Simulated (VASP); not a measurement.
HCl: single point with LDA

Crystal: HCl.

```
CELL_PARAMETERS angstrom
0.00000 2.60062 2.60062
2.60062 0.00000 2.60062
2.60062 2.60062 0.00000
ATOMIC_POSITIONS crystal
H 0.00000 0.00000 0.00000
Cl 0.50000 0.50000 0.50000
```

This cell differs from its parent crystal: strain -0.050 along x and y, -0.050 along z.

```json
{"Program": "VASP 6.6.1", "Task": "single point", "Functional": "LDA", "Potentials or basis": "VASP PAW LDA potentials, release 64 (H, Cl)", "Cutoff": "520 eV", "k mesh": "16 × 16 × 16", "Occupations": "gaussian, width 0.15 eV", "Spin": "no spin polarisation", "Dipole correction": "no", "Further INCAR settings": "ALGO = Normal; EDIFF = 1e-06; NBANDS = 11"}
```

```yaml
Pressure: -12.3 GPa
Band_gap_on_the_k_mesh: zero (bands 4 and 5 overlap by 0.22 eV)
```

Levels at points of the mesh, in eV from the Fermi level:
```csv
k point,band 2,band 3,band 4,band 5,band 6,band 7
"(0.00, 0.00, 0.00)",-0.11,-0.11,-0.11,-0.09,12.34,12.47
"(0.50, 0.00, 0.00)",-3.84,-0.35,-0.35,2.80,7.72,11.04
"(0.50, 0.50, 0.00)",-2.46,-0.98,-0.98,-0.33,8.96,12.87
```

It took 16 s on 1 thread of Intel(R) Xeon(R) 6975P-C (Granite Rapids) (shared host), peak memory 0.17 GiB.

Caveat: the cell differs from its parent crystal (strain -0.050 along x and y, -0.050 along z); the cell stands under tension; the nearest neighbours stand farther apart than a usual bond; semilocal functionals underestimate gaps, and a narrow one can read as zero.
